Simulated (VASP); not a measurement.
Set up this calculation in VASP 6.6.1, as the native input.

```yaml
Task: single point
Functional: LDA
Potentials_or_basis: VASP PAW LDA potentials, release 64 (K_sv)
Cutoff: 400 eV
k_mesh: 8 × 8 × 8
Occupations: gaussian, width 0.1 eV
Spin: no spin polarisation
Dipole_correction: no
Further_INCAR_settings: ALGO = Normal; EDIFF = 1e-06; NBANDS = 10
```

The structure of K lies in POSCAR:

```
K
1.0
    0.0000000000     -3.9257134200      0.0000000000
    3.9257134200      0.0000000000      0.0000000000
   -1.9628567100      1.9628567100      6.9267024600
K
1
Direct
    0.0000000000      0.0000000000      0.0000000000
```

The input as run:

INCAR

```
PREC = Accurate
ENCUT = 400
EDIFF = 1E-6
ISMEAR = 0
SIGMA = 0.1
LREAL = F
LASPH = T
NELM = 120
ALGO = Normal
ISIF = 2
LWAVE = F
LCHARG = F
GGA = CA
NBANDS = 10
GGA_COMPAT = F
```

KPOINTS

```
Automatic mesh
0
Gamma
  8 8 8
```

Potentials or basis: VASP PAW LDA potentials, release 64 (K_sv).

Run with:

```console
$ cat potpaw_LDA.64/K_sv/POTCAR > POTCAR
$ mpirun -np 1 vasp_std > vasp.out
```

It gave:

```yaml
Pressure: 0.2 GPa
Band_gap_on_the_k_mesh: zero (an odd number of electrons rules out a gap without spin polarisation)
```

Run time: 32 s on 1 thread of Intel(R) Xeon(R) Processor (Emerald Rapids), with other jobs on the host, peak memory 0.18 GiB.
